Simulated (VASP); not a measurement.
# MoWSe3S (an interface model) in VASP: single point with r2SCAN

Aim: the single point of MoWSe3S (an interface model) with r2SCAN.

All numbers are computed with VASP 6.6.1; they aren't measurements. Logs are shortened: lines on timing, memory, paths and dates and some standing lists are left out, and cuts for length are marked.

**1. The cell of the first run**

The cell holds layers of an interface, 6 atoms: a = 3.282 Å, b = 3.282 Å, c = 24.960 Å, α = 90.00°, β = 90.00°, γ = 120.00°.

**2. Single point, r2SCAN**

File POSCAR:

```
MoWSe3S
1.0
    3.2816415319      0.0000000000      0.0000000000
   -1.6408207660      2.8419849328      0.0000000000
    0.0000000000      0.0000000000     24.9600000000
Se W S Mo
3 1 1 1
Direct
    0.6666666667      0.3333333333      0.2980774913
    0.6666666667      0.3333333333      0.4321014639
    0.0000000000      0.0000000000      0.7021161080
    0.3333333333      0.6666666667      0.3650839830
    0.0000000000      0.0000000000      0.5744715610
    0.3333333333      0.6666666667      0.6349602903
```

File INCAR.step1:

```
PREC = Accurate ; ENCUT = 440
ISMEAR = 0 ; SIGMA = 0.04
LREAL = F ; LASPH = T
NELM = 120 ; LDIPOL = T
IDIPOL = 3 ; DIPOL = 0.5 0.5 0.501
NBANDS = 35 ; GGA = PE
ALGO = Normal ; EDIFF = 1E-5
LWAVE = T ; LCHARG = F
GGA_COMPAT = F ; NELMDL = -8
```

File INCAR.step2:

```
PREC = Accurate ; ENCUT = 440
EDIFF = 1E-6 ; ISMEAR = 0
SIGMA = 0.04 ; LREAL = F
LASPH = T ; NELM = 120
ALGO = Normal ; ISIF = 2
LWAVE = F ; LCHARG = F
LDIPOL = T ; IDIPOL = 3
DIPOL = 0.5 0.5 0.501 ; METAGGA = R2SCAN
LMIXTAU = T ; NBANDS = 35
ISTART = 1 ; GGA_COMPAT = F
```

File KPOINTS:

```
Automatic mesh
0
Gamma
  12 12 1
```

Potentials or basis: VASP PAW PBE potentials, release 64 (Se, W_sv, S, Mo_sv).

The run is started by

```sh
> cat potpaw_PBE.64/Se/POTCAR potpaw_PBE.64/W_sv/POTCAR potpaw_PBE.64/S/POTCAR potpaw_PBE.64/Mo_sv/POTCAR > POTCAR
> cp INCAR.step1 INCAR
> mpirun -np 1 vasp_std > vasp.out
> cp INCAR.step2 INCAR
> mpirun -np 1 vasp_std > vasp.out
```

OUTCAR:

```text
PREC = Accurate
   ENCUT = 440
   EDIFF = 1E-6
   ISMEAR = 0
   LREAL = F
   LASPH = T
   NELM = 120
   ISIF = 2
   METAGGA = R2SCAN
   ISTART = 1

 ion  position               nearest neighbor table
   1  0.667  0.333  0.298-   4 2.53   4 2.53   4 2.53
   2  0.667  0.333  0.432-   4 2.53   4 2.53   4 2.53
   3  0.000  0.000  0.702-   6 2.53   6 2.53   6 2.53
   4  0.333  0.667  0.365-   1 2.53   1 2.53   1 2.53   2 2.53   2 2.53   2 2.53
   5  0.000  0.000  0.574-   6 2.42   6 2.42   6 2.42
   6  0.333  0.667  0.635-   5 2.42   5 2.42   5 2.42   3 2.53   3 2.53   3 2.53

  LATTYP: Found a hexagonal cell.
 ALAT       =     3.2816415319
 C/A-ratio  =     7.6059495705

  Lattice vectors:

 A1 = (   3.2816415319,   0.0000000000,   0.0000000000)
 A2 = (  -1.6408207660,   2.8419849328,   0.0000000000)
 A3 = (   0.0000000000,   0.0000000000,  24.9600000000)

Analysis of symmetry for initial positions (statically):
=====================================================================
 Subroutine PRICEL returns:
 Original cell was already a primitive cell.

 Routine SETGRP: Setting up the symmetry group for a
 hexagonal supercell.

 Subroutine GETGRP returns: Found  6 space group operations
 (whereof  6 operations were pure point group operations)
 out of a pool of 24 trial point group operations.

The static configuration has the point symmetry C_3v.

Analysis of symmetry for dynamics (positions and initial velocities):
=====================================================================
 Subroutine PRICEL returns:
 Original cell was already a primitive cell.

 Routine SETGRP: Setting up the symmetry group for a
 hexagonal supercell.

 Subroutine GETGRP returns: Found  6 space group operations
 (whereof  6 operations were pure point group operations)
 out of a pool of 24 trial point group operations.

The dynamic configuration has the point symmetry C_3v.

 Subroutine INISYM returns: Found  6 space group operations
 (whereof  6 operations are pure point group operations),
 and found     1 'primitive' translations

----------------------------------------------------------------------------------------

                                     Primitive cell

  volume of cell :     232.7863

  direct lattice vectors                    reciprocal lattice vectors
     3.281641532  0.000000000  0.000000000     0.304725544  0.175933375  0.000000000
    -1.640820766  2.841984933  0.000000000     0.000000000  0.351866749  0.000000000
     0.000000000  0.000000000 24.960000000     0.000000000  0.000000000  0.040064103

  length of vectors
     3.281641532  3.281641532 24.960000000     0.351866749  0.351866749  0.040064103

  position of ions in fractional coordinates (direct lattice)
     0.666666667  0.333333333  0.298077491
     0.666666667  0.333333333  0.432101464
     0.000000000  0.000000000  0.702116108
     0.333333333  0.666666667  0.365083983
     0.000000000  0.000000000  0.574471561
     0.333333333  0.666666667  0.634960290

  ion indices of the primitive-cell ions
   primitive index   ion index
                 1           1
                 2           2
                 3           3
                 4           4
                 5           5
                 6           6

----------------------------------------------------------------------------------------

 KPOINTS: Automatic mesh

Automatic generation of k-mesh.
 Grid dimensions read from file:
 generate k-points for:   12   12    1

 Generating k-lattice:

  Cartesian coordinates                     Fractional coordinates (reciprocal lattice)
     0.025393795  0.014661115  0.000000000     0.083333333  0.000000000  0.000000000
     0.000000000  0.029322229  0.000000000     0.000000000  0.083333333  0.000000000
     0.000000000  0.000000000  0.040064103     0.000000000  0.000000000  1.000000000

  Length of vectors
     0.029322229  0.029322229  0.040064103

  Shift w.r.t. Gamma in fractional coordinates (k-lattice)
     0.000000000  0.000000000  0.000000000

 Subroutine IBZKPT returns following result:
 ===========================================

 Found     19 irreducible k-points:

 Following reciprocal coordinates:
            Coordinates               Weight
  0.000000  0.000000  0.000000      1.000000
  0.083333  0.000000  0.000000      6.000000
  0.166667  0.000000  0.000000      6.000000
  0.250000  0.000000  0.000000      6.000000
  0.333333  0.000000  0.000000      6.000000
  0.416667 -0.000000  0.000000      6.000000
[... 11 lines left out ...]
  0.333333  0.250000  0.000000     12.000000
  0.333333  0.333333  0.000000      2.000000
   k-points           NKPTS =     19   k-points in BZ     NKDIM =     19   number of bands    NBANDS=     35
   number of dos      NEDOS =    301   number of ions     NIONS =      6
   total plane-waves  NPLWV = 103680
   dimension x,y,z NGX =    24 NGY =   24 NGZ =  180
   dimension x,y,z NGXF=    48 NGYF=   48 NGZF=  360
   ions per type =               3   1   1   1
   NGX,Y,Z   is equivalent  to a cutoff of  12.16, 12.16, 11.99 a.u.
   NGXF,Y,Z  is equivalent  to a cutoff of  24.32, 24.32, 23.98 a.u.
 SYSTEM =  unknown system
   PREC   = accura    normal or accurate (medium, high low for compatibility)
   ISTART =      1    job   : 0-new  1-cont  2-samecut
   ICHARG =      0    charge: 1-file 2-atom 10-const
   ISPIN  =      1    spin polarized calculation?
   LNONCOLLINEAR =      F non collinear calculations
   LSORBIT =      F    spin-orbit coupling
   LASPH  =      T    aspherical Exc in radial PAW
   ENCUT  =  440.0 eV  32.34 Ry    5.69 a.u.   5.61  5.61 42.69*2*pi/ulx,y,z
   NELM   =    120;   NELMIN=  2; NELMDL=  0     # of ELM steps
   EDIFF  = 0.1E-05   stopping-criterion for ELM
   LREAL  =      F    real-space projection
   EDIFFG = 0.1E-04   stopping-criterion for IOM
   NSW    =      0    number of steps for IOM
   IBRION =     -1    ionic relax: 0-MD 1-quasi-New 2-CG
   NFREE  =      0    steps in history (QN), initial steepest desc. (CG)
   ISIF   =      2    stress and relaxation
   ISYM   =      2    0-nonsym 1-usesym 2-fastsym
   POTIM  = 0.5000    time-step for ionic-motion
   TEBEG  =    0.0;   TEEND  =   0.0 temperature during run
   PSTRESS=    0.0 pullay stress
   NELECT =      52.0000    total number of electrons
   NUPDOWN=      -1.0000    fix difference up-down
   EMIN   =  10.00;   EMAX   =-10.00  energy-range for DOS
   EFERMI =   0.00;   METHOD = LEGACY
   ISMEAR =     0;   SIGMA  =   0.04  broadening in eV -4-tet -1-fermi 0-gaus
   EFERMI_NEDOS =   21; number of points for ismear=-14 and -15
   IALGO  =     38    algorithm
   IMIX   =      4    mixing-type and parameters
     AMIX     =   0.40;   BMIX     =  1.00
     AMIX_MAG =   1.60;   BMIX_MAG =  1.00
  volume/ion in A,a.u.               =      38.80       261.82
  Fermi-wavevector in a.u.,A,eV,Ry     =   0.993322  1.877107 13.424717  0.986689
  Thomas-Fermi vector in A             =   2.125196
   LORBIT       =      0    0 simple, 1 ext, 2 COOP (PROOUT), +10 PAW based schemes
   METAGGA = R2SCAN    functional components
   LHFCALC =     F    Hartree Fock is set to
   AEXX    =    0.0000 exact exchange contribution
   IVDW    =     0    specifies the selected vdW correction
   LEPSILON=     F    determine dielectric tensor
   LRPA    =     F    only Hartree local field effects (RPA)
 non-spin polarized calculation
 Gauss-broadening in eV      SIGMA  =   0.04
  energy-cutoff  :      440.00
  volume of cell :      232.79
 maximum number of plane-waves:      4925
 NGX is ok and might be reduce to    24
   NGX = 11   NGY = 11   NGZ = 85

 number of electron      51.9999996 magnetization

 dipolmoment           0.000000      0.000000     -0.032678 electrons x Angstroem

 Free energy of the ion-electron system (eV)
  ---------------------------------------------------
  ext. energy  EPLUGINS =         0.00000000
  ---------------------------------------------------
  free energy    TOTEN  =      -132.68789506 eV

  energy without entropy =     -132.68789506  energy(sigma->0) =     -132.68789506

 E-fermi :   1.1749     XC(G=0):  -6.1640

 val. band max:        0.7922078721   @ k =   0.3333   0.3333   0.0000
 cond. band min:       1.4149102818   @ k =   0.3333   0.3333   0.0000
 fundamental gap:      0.6227024097
 Fermi energy:         1.1749210404

 k-point     1 :       0.0000    0.0000    0.0000
  band No.  band energies     occupation
      1     -75.1787      2.00000
      2     -62.9048      2.00000
      3     -38.7808      2.00000
      4     -38.6444      2.00000
      5     -38.6444      2.00000
      6     -36.3024      2.00000
[... 27 lines left out ...]
     34       4.1221      0.00000
     35       5.3754      0.00000

 k-point     2 :       0.0833    0.0000    0.0000
  band No.  band energies     occupation
      1     -75.1779      2.00000
      2     -62.9029      2.00000
      3     -38.7774      2.00000
      4     -38.6619      2.00000
      5     -38.6484      2.00000
      6     -36.2983      2.00000
[... 27 lines left out ...]
     34       4.1533      0.00000
     35       5.5476      0.00000

 k-point     3 :       0.1667    0.0000    0.0000
  band No.  band energies     occupation
      1     -75.1757      2.00000
      2     -62.8978      2.00000
      3     -38.7681      2.00000
      4     -38.7094      2.00000
      5     -38.6596      2.00000
      6     -36.2871      2.00000
[... 27 lines left out ...]
     34       4.5776      0.00000
     35       5.9531      0.00000

 k-point     4 :       0.2500    0.0000    0.0000
  band No.  band energies     occupation
      1     -75.1726      2.00000
      2     -62.8909      2.00000
      3     -38.7737      2.00000
      4     -38.7553      2.00000
      5     -38.6747      2.00000
      6     -36.3000      2.00000
[... 27 lines left out ...]
     34       4.9976      0.00000
     35       6.5532      0.00000

 k-point     5 :       0.3333    0.0000    0.0000
  band No.  band energies     occupation
      1     -75.1695      2.00000
      2     -62.8839      2.00000
      3     -38.8373      2.00000
      4     -38.7426      2.00000
      5     -38.6899      2.00000
      6     -36.3730      2.00000
[... 448 lines left out ...]
 k-point    17 :       0.2500    0.2500    0.0000
  band No.  band energies     occupation
      1     -75.1664      2.00000
      2     -62.8769      2.00000
      3     -38.8529      2.00000
      4     -38.7533      2.00000
      5     -38.7298      2.00000
      6     -36.3912      2.00000
[... 27 lines left out ...]
     34       5.7176      0.00000
     35       7.3706      0.00000

 k-point    18 :       0.3333    0.2500    0.0000
  band No.  band energies     occupation
      1     -75.1653      2.00000
      2     -62.8743      2.00000
      3     -38.8561      2.00000
      4     -38.7790      2.00000
      5     -38.7251      2.00000
      6     -36.3952      2.00000
[... 27 lines left out ...]
     34       5.8955      0.00000
     35       6.6776      0.00000

 k-point    19 :       0.3333    0.3333    0.0000
  band No.  band energies     occupation
      1     -75.1648      2.00000
      2     -62.8734      2.00000
      3     -38.8359      2.00000
      4     -38.8099      2.00000
      5     -38.7234      2.00000
      6     -36.3744      2.00000
[... 27 lines left out ...]
     34       6.1155      0.00000
     35       6.8206      0.00000

------------------------ aborting loop because EDIFF is reached ----------------------------------------

 vacuum level on the upper side and lower side of the slab       (xc-potential included)        -0.456         0.140

  FORCE on cell =-STRESS in cart. coord.  units (eV):
  Direction    XX          YY          ZZ          XY          YZ          ZX
  --------------------------------------------------------------------------------------
  -------------------------------------------------------------------------------------
  Total        0.2533379      0.2533379      0.1829074     -0.0000000      0.0000000      0.0000000
  in kB        1.7436254      1.7436254      1.2588804     -0.0000000      0.0000000      0.0000000
  external PRESSURE =       1.5820437 kB  Pullay stress =       0.0000000 kB

 VOLUME and BASIS-vectors are now :
 -----------------------------------------------------------------------------
  energy-cutoff  :      440.00
  volume of cell :      232.79
      direct lattice vectors                 reciprocal lattice vectors
     3.281641532  0.000000000  0.000000000     0.304725544  0.175933375  0.000000000
    -1.640820766  2.841984933  0.000000000     0.000000000  0.351866749  0.000000000
     0.000000000  0.000000000 24.960000000     0.000000000  0.000000000  0.040064103

 POSITION                                       TOTAL-FORCE (eV/Angst)
 -----------------------------------------------------------------------------------
      1.64082      0.94733      7.44001        -0.000000     -0.000000     -0.052225
      1.64082      0.94733     10.78525        -0.000000     -0.000000      0.052642
      0.00000      0.00000     17.52482         0.000000     -0.000000      0.044772
     -0.00000      1.89466      9.11250         0.000000      0.000000     -0.000310
      0.00000      0.00000     14.33881        -0.000000      0.000000     -0.003114
     -0.00000      1.89466     15.84861         0.000000     -0.000000     -0.041765
 -----------------------------------------------------------------------------------
    total drift:                                0.000001      0.000000      0.000136

  FREE ENERGIE OF THE ION-ELECTRON SYSTEM (eV)
  ---------------------------------------------------
  free  energy   TOTEN  =      -132.6878950591 eV

  energy  without entropy=     -132.6878950591  energy(sigma->0) =     -132.68789506

 vacuum level on the upper side and lower side of the slab         5.382         6.004
```

Run time: 4.9 min. Hardware: 1 thread of Intel Xeon 6975P-C (Granite Rapids), shared host; peak memory 0.42 GiB.

Results:

```yaml
Free_energy: -132.6879 eV
Largest_force: 0.053 eV/Å
Band_gap_on_the_k_mesh: 0.62 eV
```

Forces in eV/Å, atoms in the order of the input:
```
Se   0.000  0.000 -0.052
Se   0.000  0.000  0.053
Se   0.000  0.000  0.045
W    0.000  0.000  0.000
S    0.000  0.000 -0.003
Mo   0.000  0.000 -0.042
```

Caveat: the PAW data sets were made with another functional, which shifts forces and pressure a little; spin-orbit coupling is left out, which moves the levels of the heavy elements.
